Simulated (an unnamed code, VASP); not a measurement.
# Two plane-wave programs on Ru

```xyz
2
Lattice="2.7078 0.0000 0.0000 -1.3539 2.3450 0.0000 0.0000 0.0000 4.2681" Properties=species:S:1:pos:R:3 pbc="T T T"
Ru    0.0000    1.5634    1.0670
Ru    1.3539    0.7817    3.2011
```

Alike in both runs: task single point; functional LDA; k mesh 9 × 9 × 4; occupations gaussian, width 0.1 eV; no spin polarisation.

```csv
,VASP,unnamed code
version,VASP 6.6.1,unnamed code
potentials or method,"VASP PAW LDA potentials, release 64 (Ru_pv), cutoff 520 eV","scalar-relativistic, plane waves, PAW"
valence electrons in the cell,28,32
```

|  | VASP | unnamed code | unnamed code less VASP |
| --- | --- | --- | --- |
| gap on the k mesh at the Fermi level (eV) | none | none | - |
| pressure (GPa) | -10.7 | -11.5 | -0.80 |
| traceless stress, the component that is largest in VASP (GPa) | -1.02 | -1.10 | -0.083 |

LDA's correlation is that of Perdew and Zunger in VASP and of Perdew and Wang (1992) in the unnamed code. A gap of «none» marks a metal or a gap that the smearing closes. VASP's potentials hold 28 valence electrons a cell and the unnamed code's 32, so a difference there can come from the potentials and not from the codes.

The k mesh is coarse, so the values compare programs but aren't converged.

Run times:

- unnamed code: 4.2 s of wall time on 4 threads of an Intel Xeon Platinum 8259CL (Skylake/Cascade Lake), started by `dft run input.yaml --threads 4 --pin off --max-ram 10240MiB --backend cpu --events-out ev --progress --plain --runs-dir out`.

Each run was timed once on a host shared with other jobs, which can slow it. A run may also have computed things that aren't shown. The unnamed code was a development build.
